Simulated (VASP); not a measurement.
A run of VASP 6.6.1 is set up as follows.

INCAR

```
SYSTEM = Cr3Co
ALGO = Normal
EDIFF = 1E-7
EDIFFG = -0.01
ENCUT = 600
GGA = PE
IBRION = 2
ISIF = 3
ISMEAR = 0
LASPH = .True.
LCHARG = .False.
LREAL = .False.
LWAVE = .False.
NELM = 100
NSW = 100
PREC = Accurate
SIGMA = 0.1
```

The input KPOINTS:

```
k-points
0
Gamma
  12 12 12
  0 0 0
```

The input POSCAR:

```
Cr3Co
1.0
    3.5649956808      0.0000000000      0.0000000000
    0.0000000000      3.5649956808      0.0000000000
    0.0000000000      0.0000000000      3.5649956808
Cr Co
3 1
Direct
    0.0000000000      0.5000000000      0.5000000000
    0.5000000000      0.0000000000      0.5000000000
    0.5000000000      0.5000000000      0.0000000000
    0.0000000000      0.0000000000      0.0000000000
```

Potentials or basis: VASP PAW PBE potentials, release 64 (Cr_pv, Co).

Launch:

```console
$ cat potpaw_PBE.64/Cr_pv/POTCAR potpaw_PBE.64/Co/POTCAR > POTCAR
$ mpirun -np 1 vasp_std > vasp.out
```

**Question.** Estimate the relaxed cell.

**Answer.** a = 3.563 Å, b = 3.563 Å, c = 3.563 Å, α = 90.00°, β = 90.00°, γ = 90.00°.

**Question.** What does it give for the relaxed volume?

**Answer.** 11.31 Å³/atom.

Step by step:
```tsv
step	energy change (eV)	largest force (eV/Å)	pressure (GPa)	volume (Å³)
1	0.0000	0.0000	-0.43	45.31
2	0.0001	0.0000	0.65	45.11
3	-0.0001	0.0000	0.01	45.22
```

Caveat: the run has no spin polarisation. Spin polarisation is off, so any magnetic state and its effect on volume and gap are missing.

The PBE cell relaxation behind this (4 atoms in its input) took 3.7 min (wall time) on one MPI rank of Intel Xeon Platinum 8488C (Sapphire Rapids). The host was shared with other jobs.
